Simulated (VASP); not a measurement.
A run of VASP 6.6.1 is set up as follows.

File INCAR:

```
ALGO = Normal
DIPOL = 0.5 0.5 0.318
EDIFF = 1E-6
ENCUT = 520
GGA = PE
IDIPOL = 3
ISIF = 2
ISMEAR = 0
IVDW = 12
LASPH = True
LCHARG = True
LDIPOL = True
LELF = True
LREAL = False
LVACPOTAV = True
LVHAR = True
LWAVE = False
NBANDS = 53
NELM = 60
PREC = Accurate
SIGMA = 0.1
```

Contents of KPOINTS:

```
k-points
0
Gamma
  6 6 1
```

File POSCAR:

```
SiW6
1.0
    4.4682526257      0.0000000000      0.0000000000
   -2.2341263128      3.8696202844      0.0000000000
    0.0000000000      0.0000000000     21.6259061357
W Si
6 1
Direct
    0.6666666667      0.3333333333      0.1849633479
    0.3333333333      0.6666666667      0.2271386095
    0.0000000000      0.0000000000      0.2693138710
    0.6666666667      0.3333333333      0.3085097946
    0.3333333333      0.6666666667      0.3483008428
    0.0000000000      0.0000000000      0.3849968683
    0.6666666667      0.2222222222      0.5005989607
```

Potentials or basis: VASP PAW PBE potentials, release 64 (W_sv, Si).

The run is started by

```bash
$ cat potpaw_PBE.64/W_sv/POTCAR potpaw_PBE.64/Si/POTCAR > POTCAR
$ mpirun -np 1 vasp_std > vasp.out
```

Estimate the dispersion energy per atom.

-0.413 eV.

Estimate the largest force.

2.120 eV/Å.

Estimate the band gap on the k mesh.

zero (bands 44 and 45 overlap by 0.03 eV).

Forces on the atoms (eV/Å):
```
W    0.031 -0.107  2.003
W    0.018  0.024 -0.646
W   -0.097  0.094 -1.860
W   -0.014  0.104  0.258
W    0.063  0.013  0.937
W   -0.200  0.122  1.403
Si   0.198 -0.250 -2.096
```

Caveat: spin-orbit coupling is left out, which moves the levels of the heavy elements.

Run time: the PBE+D3(BJ) single point behind this (7 atoms in its input) needed 12 min of wall time on one MPI rank of Intel Xeon 6975P-C (Granite Rapids). The host was shared, so the time is rough.
